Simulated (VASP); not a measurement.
# TaAs3 (P-6m2) in VASP: single point with PBE

Aim: the single point of TaAs3 with PBE.

Program: VASP 6.6.1. These are calculated values, not measurements. Logs are shortened: lines on timing, memory, paths and dates and some standing lists are left out, and cuts for length are marked.

## Step 1: The cell of the first run

Symmetry: P-6m2, No. 187, hexagonal system. The conventional cell has a = 4.363 Å, b = 4.363 Å, c = 7.157 Å, α = 90.00°, β = 90.00°, γ = 120.00°. Within 3.3 Å of Ta (site symmetry -6m2) lie 5 As at 2.49 to 2.52 Å. As (site symmetry 3m) has 1 As at 2.17 Å and 1 Ta at 2.49 Å within 2.9 Å. As (site symmetry -6m2) has 3 Ta at 2.52 Å within 3.3 Å.

The cell was generated, and may not be a known phase.

## Step 2: Single point, PBE

File INCAR:

```
SYSTEM = TaAs3
  ALGO = Normal
  EDIFF = 1E-6
  ENCUT = 500
  GGA = PE
  GGA_COMPAT = .False.
  ISIF = 2
  ISMEAR = 0
  LASPH = .True.
  LCHARG = .True.
  LELF = .True.
  LREAL = .False.
  LVHAR = .True.
  LWAVE = .False.
  NBANDS = 21
  NELM = 120
  PREC = Accurate
  SIGMA = 0.2
```

File KPOINTS:

```
k-points
0
Gamma
  6 6 3
  0 0 0
```

File POSCAR:

```
TaAs3
1.0
    4.3633751602     -0.0000000034      0.0000000000
   -2.1816875771      3.7787937367      0.0000000000
    0.0000000000      0.0000000000      7.1573850473
Ta As
1 3
Direct
    0.6666666667      0.3333333333      0.0000000000
    0.6666666667      0.3333333333      0.6515863946
    0.6666666667      0.3333333333      0.3484136054
    0.3333333333      0.6666666667      0.0000000000
```

Potentials or basis: VASP PAW PBE potentials, release 64 (Ta_pv, As).

Command:

```sh
> cat potpaw_PBE.64/Ta_pv/POTCAR potpaw_PBE.64/As/POTCAR > POTCAR
> mpirun -np 1 vasp_std > vasp.out
```

OUTCAR:

```text
SYSTEM = TaAs3
   EDIFF = 1E-6
   ENCUT = 500
   GGA = PE
   ISIF = 2
   ISMEAR = 0
   LASPH = .True.
   LREAL = .False.
   NELM = 120
   PREC = Accurate

 ion  position               nearest neighbor table
   1  0.667  0.333  0.000-   2 2.49   3 2.49   4 2.52   4 2.52   4 2.52
   2  0.667  0.333  0.652-   3 2.17   1 2.49
   3  0.667  0.333  0.348-   2 2.17   1 2.49
   4  0.333  0.667  0.000-   1 2.52   1 2.52   1 2.52

  LATTYP: Found a hexagonal cell.
 ALAT       =     4.3633751602
 C/A-ratio  =     1.6403322622

  Lattice vectors:

 A1 = (   4.3633751602,  -0.0000000034,   0.0000000000)
 A2 = (  -2.1816875771,   3.7787937367,   0.0000000000)
 A3 = (   0.0000000000,   0.0000000000,   7.1573850473)

Analysis of symmetry for initial positions (statically):
=====================================================================
 Subroutine PRICEL returns:
 Original cell was already a primitive cell.

 Routine SETGRP: Setting up the symmetry group for a
 hexagonal supercell.

 Subroutine GETGRP returns: Found 12 space group operations
 (whereof 12 operations were pure point group operations)
 out of a pool of 24 trial point group operations.

The static configuration has the point symmetry D_3h.

Analysis of symmetry for dynamics (positions and initial velocities):
=====================================================================
 Subroutine PRICEL returns:
 Original cell was already a primitive cell.

 Routine SETGRP: Setting up the symmetry group for a
 hexagonal supercell.

 Subroutine GETGRP returns: Found 12 space group operations
 (whereof 12 operations were pure point group operations)
 out of a pool of 24 trial point group operations.

The dynamic configuration has the point symmetry D_3h.

 Subroutine INISYM returns: Found 12 space group operations
 (whereof 12 operations are pure point group operations),
 and found     1 'primitive' translations

----------------------------------------------------------------------------------------

                                     Primitive cell

  volume of cell :     118.0131

  direct lattice vectors                    reciprocal lattice vectors
     4.363375160 -0.000000003  0.000000000     0.229180385  0.132317357  0.000000000
    -2.181687577  3.778793737  0.000000000     0.000000000  0.264634714  0.000000000
     0.000000000  0.000000000  7.157385047     0.000000000  0.000000000  0.139715831

  length of vectors
     4.363375160  4.363375160  7.157385047     0.264634714  0.264634714  0.139715831

  position of ions in fractional coordinates (direct lattice)
     0.666666667  0.333333333  0.000000000
     0.666666667  0.333333333  0.651586395
     0.666666667  0.333333333  0.348413605
     0.333333333  0.666666667  0.000000000

  ion indices of the primitive-cell ions
   primitive index   ion index
                 1           1
                 2           2
                 3           3
                 4           4

----------------------------------------------------------------------------------------

 KPOINTS: k-points

Automatic generation of k-mesh.
 Grid dimensions read from file:
 generate k-points for:    6    6    3

 Generating k-lattice:

  Cartesian coordinates                     Fractional coordinates (reciprocal lattice)
     0.038196731  0.022052893  0.000000000     0.166666667 -0.000000000  0.000000000
     0.000000000  0.044105786  0.000000000     0.000000000  0.166666667  0.000000000
     0.000000000  0.000000000  0.046571944     0.000000000  0.000000000  0.333333333

  Length of vectors
     0.044105786  0.044105786  0.046571944

  Shift w.r.t. Gamma in fractional coordinates (k-lattice)
     0.000000000  0.000000000  0.000000000

 Subroutine IBZKPT returns following result:
 ===========================================

 Found     14 irreducible k-points:

 Following reciprocal coordinates:
            Coordinates               Weight
  0.000000  0.000000  0.000000      1.000000
  0.166667  0.000000  0.000000      6.000000
  0.333333  0.000000  0.000000      6.000000
  0.500000  0.000000  0.000000      3.000000
  0.166667  0.166667  0.000000      6.000000
  0.333333  0.166667  0.000000     12.000000
  0.333333  0.333333  0.000000      2.000000
  0.000000  0.000000  0.333333      2.000000
  0.166667  0.000000  0.333333     12.000000
  0.333333  0.000000  0.333333     12.000000
  0.500000  0.000000  0.333333      6.000000
  0.166667  0.166667  0.333333     12.000000
  0.333333  0.166667  0.333333     24.000000
  0.333333  0.333333  0.333333      4.000000
   k-points           NKPTS =     14   k-points in BZ     NKDIM =     14   number of bands    NBANDS=     21
   number of dos      NEDOS =    301   number of ions     NIONS =      4
   total plane-waves  NPLWV =  55296
   dimension x,y,z NGX =    32 NGY =   32 NGZ =   54
   dimension x,y,z NGXF=    64 NGYF=   64 NGZF=  108
   ions per type =               1   3
   NGX,Y,Z   is equivalent  to a cutoff of  12.19, 12.19, 12.54 a.u.
   NGXF,Y,Z  is equivalent  to a cutoff of  24.38, 24.38, 25.09 a.u.
 SYSTEM =  TaAs3
   PREC   = accura    normal or accurate (medium, high low for compatibility)
   ISTART =      0    job   : 0-new  1-cont  2-samecut
   ICHARG =      2    charge: 1-file 2-atom 10-const
   ISPIN  =      1    spin polarized calculation?
   LNONCOLLINEAR =      F non collinear calculations
   LSORBIT =      F    spin-orbit coupling
   LASPH  =      T    aspherical Exc in radial PAW
   ENCUT  =  500.0 eV  36.75 Ry    6.06 a.u.   7.96  7.96 13.05*2*pi/ulx,y,z
   NELM   =    120;   NELMIN=  2; NELMDL= -5     # of ELM steps
   EDIFF  = 0.1E-05   stopping-criterion for ELM
   LREAL  =      F    real-space projection
   EDIFFG = 0.1E-04   stopping-criterion for IOM
   NSW    =      0    number of steps for IOM
   IBRION =     -1    ionic relax: 0-MD 1-quasi-New 2-CG
   NFREE  =      0    steps in history (QN), initial steepest desc. (CG)
   ISIF   =      2    stress and relaxation
   ISYM   =      2    0-nonsym 1-usesym 2-fastsym
   POTIM  = 0.5000    time-step for ionic-motion
   TEBEG  =    0.0;   TEEND  =   0.0 temperature during run
   PSTRESS=    0.0 pullay stress
   NELECT =      26.0000    total number of electrons
   NUPDOWN=      -1.0000    fix difference up-down
   EMIN   =  10.00;   EMAX   =-10.00  energy-range for DOS
   EFERMI =   0.00;   METHOD = LEGACY
   ISMEAR =     0;   SIGMA  =   0.20  broadening in eV -4-tet -1-fermi 0-gaus
   EFERMI_NEDOS =   21; number of points for ismear=-14 and -15
   IALGO  =     38    algorithm
   IMIX   =      4    mixing-type and parameters
     AMIX     =   0.40;   BMIX     =  1.00
     AMIX_MAG =   1.60;   BMIX_MAG =  1.00
  volume/ion in A,a.u.               =      29.50       199.10
  Fermi-wavevector in a.u.,A,eV,Ry     =   0.988756  1.868478 13.301585  0.977639
  Thomas-Fermi vector in A             =   2.120306
   LORBIT       =      0    0 simple, 1 ext, 2 COOP (PROOUT), +10 PAW based schemes
   GGA     = PE    functional components
   LHFCALC =     F    Hartree Fock is set to
   AEXX    =    0.0000 exact exchange contribution
   IVDW    =     0    specifies the selected vdW correction
   LEPSILON=     F    determine dielectric tensor
   LRPA    =     F    only Hartree local field effects (RPA)
 non-spin polarized calculation
 Gauss-broadening in eV      SIGMA  =   0.20
  energy-cutoff  :      500.00
  volume of cell :      118.01
 maximum number of plane-waves:      3027
 NGX is ok and might be reduce to    32

 number of electron      26.0000000 magnetization

 Free energy of the ion-electron system (eV)
  ---------------------------------------------------
  ext. energy  EPLUGINS =         0.00000000
  ---------------------------------------------------
  free energy    TOTEN  =       -23.88000567 eV

  energy without entropy =      -23.78906156  energy(sigma->0) =      -23.83453362

 E-fermi :   2.3325     XC(G=0):  -8.6393

 val. band max:        2.2431274745   @ k =   0.1667   0.1667   0.3333
 cond. band min:       2.3518880505   @ k =   0.3333   0.1667   0.0000
 fundamental gap:      0.1087605760
 Fermi energy:         2.3324848664

 k-point     1 :       0.0000    0.0000    0.0000
  band No.  band energies     occupation
      1     -32.7402      2.00000
      2     -32.5440      2.00000
      3     -32.5440      2.00000
      4     -10.7188      2.00000
      5      -8.9108      2.00000
      6      -6.7383      2.00000
[... 13 lines left out ...]
     20       7.2205      0.00000
     21       7.2205      0.00000

 k-point     2 :       0.1667    0.0000    0.0000
  band No.  band energies     occupation
      1     -32.7398      2.00000
      2     -32.5494      2.00000
      3     -32.5454      2.00000
      4     -10.6405      2.00000
      5      -8.7768      2.00000
      6      -6.6555      2.00000
[... 13 lines left out ...]
     20       6.6351      0.00000
     21       6.9962      0.00000

 k-point     3 :       0.3333    0.0000    0.0000
  band No.  band energies     occupation
      1     -32.7390      2.00000
      2     -32.5604      2.00000
      3     -32.5484      2.00000
      4     -10.4809      2.00000
      5      -8.4824      2.00000
      6      -6.4741      2.00000
[... 13 lines left out ...]
     20       6.9318      0.00000
     21       7.3661      0.00000
[... 217 lines left out ...]
 k-point    13 :       0.3333    0.1667    0.3333
  band No.  band energies     occupation
      1     -32.7386      2.00000
      2     -32.5636      2.00000
      3     -32.5521      2.00000
      4     -10.2667      2.00000
      5      -8.3791      2.00000
      6      -6.9780      2.00000
[... 13 lines left out ...]
     20       8.1287      0.00000
     21       8.8185      0.00000

 k-point    14 :       0.3333    0.3333    0.3333
  band No.  band energies     occupation
      1     -32.7385      2.00000
      2     -32.5632      2.00000
      3     -32.5560      2.00000
      4     -10.2335      2.00000
      5      -8.2316      2.00000
      6      -7.0256      2.00000
[... 13 lines left out ...]
     20       9.2406      0.00000
     21       9.2624      0.00000

------------------------ aborting loop because EDIFF is reached ----------------------------------------

  FORCE on cell =-STRESS in cart. coord.  units (eV):
  Direction    XX          YY          ZZ          XY          YZ          ZX
  --------------------------------------------------------------------------------------
  -------------------------------------------------------------------------------------
  Total        0.1386798      0.1386798      0.2831468      0.0000000      0.0000000      0.0000000
  in kB        1.8827548      1.8827548      3.8440774      0.0000000      0.0000000      0.0000000
  external PRESSURE =       2.5365290 kB  Pullay stress =       0.0000000 kB

 VOLUME and BASIS-vectors are now :
 -----------------------------------------------------------------------------
  energy-cutoff  :      500.00
  volume of cell :      118.01
      direct lattice vectors                 reciprocal lattice vectors
     4.363375160 -0.000000003  0.000000000     0.229180385  0.132317357  0.000000000
    -2.181687577  3.778793737  0.000000000     0.000000000  0.264634714  0.000000000
     0.000000000  0.000000000  7.157385047     0.000000000  0.000000000  0.139715831

 POSITION                                       TOTAL-FORCE (eV/Angst)
 -----------------------------------------------------------------------------------
      2.18169      1.25960      0.00000         0.000000      0.000000      0.000000
      2.18169      1.25960      4.66365        -0.000000     -0.000000      0.125417
      2.18169      1.25960      2.49373        -0.000000     -0.000000     -0.125417
      0.00000      2.51920      0.00000         0.000000     -0.000000      0.000000
 -----------------------------------------------------------------------------------
    total drift:                               -0.000000      0.000000     -0.000000

  FREE ENERGIE OF THE ION-ELECTRON SYSTEM (eV)
  ---------------------------------------------------
  free  energy   TOTEN  =       -23.8800056712 eV

  energy  without entropy=      -23.7890615633  energy(sigma->0) =      -23.83453362
```

Wall time 35 s (1 thread of Intel Xeon 8481C, shared host); peak memory 0.24 GiB.

What came out:

```
Free energy            : -23.8800 eV
Pressure               : 0.3 GPa
Largest force          : 0.125 eV/Å
Band gap on the k mesh : zero (bands 13 and 14 overlap by 1.19 eV)
```

Forces in eV/Å, atoms in the order of the input:
```
Ta   0.000  0.000  0.000
As   0.000  0.000  0.125
As   0.000  0.000 -0.125
As   0.000  0.000  0.000
```

Caveat: spin-orbit coupling is left out, which moves the levels of the heavy elements.

The gap in the log of VASP goes by the Fermi energy; the results here count the filled bands.